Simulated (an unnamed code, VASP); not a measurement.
Te2Mo in VASP and in the unnamed code

```
Te Mo
1.0
     3.56325    0.00000    0.00000
    -1.78163    3.08587    0.00000
     0.00000    0.00000   15.02652
Te Mo
4 2
Direct
  0.33333 0.66667 0.63084
  0.66667 0.33333 0.13084
  0.66667 0.33333 0.36916
  0.33333 0.66667 0.86916
  0.33333 0.66667 0.25000
  0.66667 0.33333 0.75000
```

Change from the starting cell: strain along c alone, the other axes held, atoms relaxed: +2.0 %.

Alike in both runs: functional r2SCAN; k mesh 12 × 12 × 2; occupations gaussian, width 0.02 eV; no spin polarisation.

The unnamed code relaxed the structure, and its values are those at the end. VASP's run is a single point on that final structure, the one shown.

|  | VASP | unnamed code |
| --- | --- | --- |
| version | VASP 6.6.1 | unnamed code |
| potentials or method | VASP PAW PBE potentials, release 64 (Te, Mo_sv) | scalar-relativistic, plane waves, PAW |
| plane-wave cutoff (eV) | 520 | 500 |
| valence electrons in the cell | 52 | 92 |

|  | VASP | unnamed code | unnamed code less VASP |
| --- | --- | --- | --- |
| gap on the k mesh at the Fermi level (eV) | 1.07 | 1.07 | -0.002 |
| least direct gap on the mesh (eV) | 1.07 | 1.07 | -0.002 |
| pressure (GPa) | 0.0 | -0.1 | -0.11 |
| rms of the force components (eV/Å) | 0.013 | 0.001 | -0.0119 |

VASP's potentials were made for PBE, not for r2SCAN. VASP's potentials hold 52 valence electrons a cell and the unnamed code's 92, so a difference there can come from the potentials and not from the codes. The unnamed code's warnings: stress scf threshold loose.

Spin-orbit coupling is off throughout.

Time and hardware:

- unnamed code: 239 s of wall time on 1 thread of an Intel Xeon Platinum 8259CL (Skylake/Cascade Lake), started by `dft run input.yaml --threads 1 --pin off --max-ram 2560MiB --backend cpu --events-out ev --progress --plain --runs-dir out`.

Each run was timed once on a host shared with other jobs, which can slow it. The unnamed code's time covers its whole relaxation, of 5 steps. The unnamed code was a development build.
